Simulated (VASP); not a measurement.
The system is SiC.

```xyz
12
Lattice="3.0950 0.0000 0.0000 -1.5475 2.6803 0.0000 0.0000 0.0000 15.1700" Properties=species:S:1:pos:R:3 pbc="T T T"
Si    0.0000    0.0000    1.8962
Si    0.0000    0.0000    9.4812
Si    0.0000    1.7869    4.4251
Si    1.5475    0.8934   12.0101
Si    0.0000    1.7869   14.5374
Si    1.5475    0.8934    6.9524
C     0.0000    0.0000    0.0000
C     0.0000    0.0000    7.5850
C     0.0000    1.7869    2.5288
C     1.5475    0.8934   10.1138
C     0.0000    1.7869   12.6412
C     1.5475    0.8934    5.0562
```

```yaml
Program: VASP 6.6.1
Task: relaxation of cell and atoms
Functional: LDA
Potentials_or_basis: VASP PAW LDA potentials, release 64 (Si, C)
Cutoff: 600 eV
k_mesh: 10 × 10 × 2
Occupations: gaussian, width 0.01 eV
Spin: no spin polarisation
```

At the start: pressure -7.0 GPa; volume 10.49 Å³/atom.

Question: How do energy, volume and symmetry change on relaxing?

Answer: Over 10 steps the energy falls by 7.7 meV/atom and the volume is 10.15 Å³/atom (-3.2 %); space group P6_3mc (No. 186, to 0.1 Å) before and after.

The path:
| step | energy change (eV) | largest force (eV/Å) | pressure (GPa) | volume (Å³) |
| --- | --- | --- | --- | --- |
| 1 | 0.0000 | 0.1438 | -7.05 | 125.85 |
| 2 | 0.0159 | 0.1286 | 8.51 | 117.63 |
| 3 | -0.0926 | 0.0267 | -0.05 | 121.81 |
| 4 | -0.0926 | 0.0266 | 0.10 | 121.73 |
| 5 | -0.0927 | 0.0126 | 0.11 | 121.73 |
| 6 | -0.0927 | 0.0134 | 0.11 | 121.73 |
| 7 | -0.0927 | 0.0089 | -0.09 | 121.83 |
| 8 | -0.0928 | 0.0014 | 0.00 | 121.79 |
| 9 | -0.0928 | 0.0016 | 0.00 | 121.79 |
| 10 | -0.0928 | 0.0008 | 0.00 | 121.78 |

Final structure:
```
Si C
1.0
     3.06025    0.00000    0.00000
    -1.53012    2.65025    0.00000
     0.00000    0.00000   15.01579
Si C
6 6
Direct
  0.00000 0.00000 0.12504
  0.00000 0.00000 0.62504
  0.33333 0.66667 0.29182
  0.66667 0.33333 0.79182
  0.33333 0.66667 0.95831
  0.66667 0.33333 0.45831
  0.00000 0.00000 0.99969
  0.00000 0.00000 0.49969
  0.33333 0.66667 0.16683
  0.66667 0.33333 0.66683
  0.33333 0.66667 0.83332
  0.66667 0.33333 0.33332
```

The LDA cell relaxation behind this (12 atoms in its input) took 5.7 min on one MPI rank of Intel Xeon 6975P-C (Granite Rapids). The command was `mpirun -np 1 vasp_std > vasp.out`. The host was shared with other jobs, which can slow a run.
